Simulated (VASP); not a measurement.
A run of VASP 6.6.1 is set up as follows.

File INCAR:

```
PREC = Accurate ; ENCUT = 500
EDIFF = 1E-6 ; ISMEAR = 0
SIGMA = 0.1 ; LREAL = False
LASPH = True ; NELM = 120
ALGO = Normal ; ISIF = 2
LWAVE = False ; LCHARG = True
GGA = PE ; LELF = True
LVHAR = True ; NBANDS = 11
GGA_COMPAT = False
```

The input KPOINTS:

```
Automatic mesh
0
Gamma
  13 13 7
```

POSCAR

```
Si
1.0
    2.5380911170      0.0000000000      0.0000000000
   -1.2690455585      2.1980512942      0.0000000000
    0.0000000000      0.0000000000      4.3118471022
Si
2
Direct
    0.3333333333      0.6666666667      0.2500000000
    0.6666666667      0.3333333333      0.7500000000
```

Potentials or basis: VASP PAW PBE potentials, release 64 (Si).

Command:

```bash
$ cat potpaw_PBE.64/Si/POTCAR > POTCAR
$ mpirun -np 1 vasp_std > vasp.out
```

Q: Estimate the band gap on the k mesh.

A: Zero (bands 4 and 5 overlap by 13.52 eV).

Q: Estimate the pressure.

A: 23.0 GPa.

Stress tensor (GPa, compression positive):
```
23.90  0.00  0.00
 0.00 23.90  0.00
 0.00  0.00 21.08
```

Caveat: the cell stands under pressure.

The PBE single point behind this (2 atoms in its input) took 10 s of wall time on one MPI rank of AMD EPYC 7R13 (Zen 3). The host was shared with other jobs.
